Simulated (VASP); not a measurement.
A run of VASP 6.6.1:

The input INCAR:

```
PREC = Accurate
ENCUT = 500
EDIFF = 1E-6
ISMEAR = 0
SIGMA = 0.1
LREAL = F
LASPH = T
NELM = 120
ALGO = Normal
ISIF = 2
LWAVE = F
LCHARG = F
GGA = RP
NBANDS = 21
GGA_COMPAT = F
```

File KPOINTS:

```
Automatic mesh
0
Gamma
  10 10 10
```

Contents of POSCAR:

```
Ge
1.0
    0.0000000000      2.9081508007      2.9081508007
    2.9081508007      0.0000000000      2.9081508007
    2.9081508007      2.9081508007      0.0000000000
Ge
2
Direct
    0.5000000000      0.5000000000      0.5000000000
    0.7500000000      0.7500000000      0.7500000000
```

Potentials or basis: VASP PAW PBE potentials, release 64 (Ge_d).

Command:

```console
$ cat potpaw_PBE.64/Ge_d/POTCAR > POTCAR
$ mpirun -np 1 vasp_std > vasp.out
```

Hardware: 1 thread of Intel Xeon 8481C (shared host).

Task: Estimate the wall time of this run.

Result: Wall time 45 s on 1 thread of Intel Xeon 8481C, with other jobs on the host, peak memory 0.18 GiB. Counts: scf iterations 12, k points 47.
